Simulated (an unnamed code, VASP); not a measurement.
# One calculation of Ag, two programs

```
Ag
1.0
     0.00000    1.99966    1.99966
     1.99966    0.00000    1.99966
     1.99966    1.99966    0.00000
Ag
1
Direct
  0.00000 0.00000 0.00000
```

Alike in both runs: task single point; functional LDA; k mesh 13 × 13 × 13; occupations gaussian, width 1 eV; no spin polarisation.

|  | VASP | unnamed code |
| --- | --- | --- |
| version | VASP 6.6.1 | unnamed code |
| potentials or method | VASP PAW LDA potentials, release 64 (Ag), cutoff 520 eV | plane waves (420 eV) with PAW, scalar-relativistic |
| valence electrons in the cell | 11 | 19 |

|  | VASP | unnamed code | unnamed code less VASP |
| --- | --- | --- | --- |
| pressure (GPa) | 0.7 | 0.5 | -0.14 |

LDA's correlation is that of Perdew and Zunger in VASP and of Perdew and Wang (1992) in the unnamed code. VASP's potentials hold 11 valence electrons a cell and the unnamed code's 19, so a difference there can come from the potentials and not from the codes.

How long it took:

|  | VASP | unnamed code |
| --- | --- | --- |
| wall time | not given | 0.62 s |
| run on | 1 core | 2 threads |
| processor | AMD EPYC 7R13 (Zen 3) | Intel Xeon 6975P-C (Granite Rapids) |
| launch command | `mpirun -np 1 vasp_std > vasp.out` | `dft run input.yaml --threads 2 --pin off --max-ram 5120MiB --backend cpu --events-out ev --progress --plain --runs-dir out` |

Each run was timed once on a shared host, so it is rough. A run may also have computed things that aren't shown. The unnamed code was a development build. These times show the scale of the cost.
